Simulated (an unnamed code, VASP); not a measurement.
**SbC: VASP beside the unnamed code**

```
Sb C
1.0
     6.74082    0.00000    0.00000
     0.00000    3.37785    0.00000
     0.00000    0.00000    5.60273
Sb C
4 4
Direct
  0.12817 0.25000 0.26509
  0.37183 0.75000 0.76509
  0.62817 0.25000 0.23491
  0.87183 0.75000 0.73491
  0.16564 0.25000 0.65663
  0.33436 0.75000 0.15663
  0.66564 0.25000 0.84337
  0.83436 0.75000 0.34337
```

Alike in both runs: functional PBE; k mesh 6 × 12 × 8; occupations gaussian, width 0.1 eV; no spin polarisation.

The unnamed code relaxed the structure, and its values are those at the end. VASP's run is a single point on that final structure, the one shown.

```csv
,VASP,unnamed code
version,VASP 6.6.1,unnamed code
potentials or method,"VASP PAW PBE potentials, release 64 (Sb_d_GW, C)","scalar-relativistic, plane waves, PAW"
plane-wave cutoff (eV),700,420
valence electrons in the cell,76,76
```

```tsv
	VASP	unnamed code	unnamed code less VASP
gap on the k mesh at the Fermi level (eV)	none	none	-
pressure (GPa)	0.0	0.0	-0.04
rms of the force components (eV/Å)	0.004	0.001	-0.0030
```

A gap of «none» marks a metal or a gap that the smearing closes.

Spin-orbit coupling is off throughout.

Cost of the runs:

|  | VASP | unnamed code |
| --- | --- | --- |
| wall time | not given | 13 min |
| run on | 1 core | 1 thread |
| processor | Intel Xeon 6975P-C (Granite Rapids) | not recorded |
| launch command | `mpirun -np 1 vasp_std > vasp.out` | `dft run input.yaml --threads 1 --pin off --max-ram 2560MiB --backend cpu --events-out ev --progress --plain --runs-dir out` |

Each time is that of a single run on a host shared with other jobs, which can slow it. The unnamed code's time covers its whole relaxation, of 9 steps. The unnamed code was a development build. These times show the scale of the cost.
